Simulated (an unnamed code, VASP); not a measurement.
# SnH in VASP and in the unnamed code

```xyz
8
Lattice="3.2018 0.0152 -0.0044 -0.0421 -5.2419 0.0053 -0.0250 -0.0296 -8.8928" Properties=species:S:1:pos:R:3 pbc="T T T"
Sn   -0.0097   -0.0104   -2.9567
Sn   -0.0401   -2.6445   -7.4066
Sn    3.1866   -2.6132   -1.4852
Sn    3.1377   -5.2477   -5.9349
H     1.6202   -0.0023   -0.3788
H     1.5855   -2.9940   -4.5564
H     1.5445   -2.2635   -4.3434
H     1.5143   -5.2498   -8.5056
```

Change from the starting cell: cell x1, atoms moved at random (sigma 0.15 Å) and cell strained at random (1.5 %), then relaxed without symmetry.

Alike in both runs: functional PBE; k mesh 6 × 4 × 4; occupations gaussian, width 0.2 eV; no spin polarisation.

The unnamed code relaxed the structure, and its values are those at the end. VASP's run is a single point on that final structure, the one shown.

|  | VASP | unnamed code |
| --- | --- | --- |
| version | VASP 6.6.1 | unnamed code |
| potentials or method | VASP PAW PBE potentials, release 64 (Sn_d, H) | scalar-relativistic, plane waves, PAW |
| plane-wave cutoff (eV) | 520 | 420 |
| valence electrons in the cell | 60 | 60 |

```tsv
	VASP	unnamed code	unnamed code less VASP
gap on the k mesh at the Fermi level (eV)	none	none	-
pressure (GPa)	-0.1	0.0	+0.10
rms of the force components (eV/Å)	0.005	0.006	+0.0008
```

A gap of «none» marks a metal or a gap that the smearing closes.

Run times:

- unnamed code: 152 s of wall time on 1 thread of an Intel Xeon Platinum 8259CL (Skylake/Cascade Lake), started by `dft run input.yaml --threads 1 --pin off --max-ram 2560MiB --backend cpu --events-out ev --progress --plain --runs-dir out`.

Each run was timed once on a shared host, so it is rough. The unnamed code's time covers its whole relaxation, of 6 steps. The unnamed code was a development build. These times show the scale of the cost.
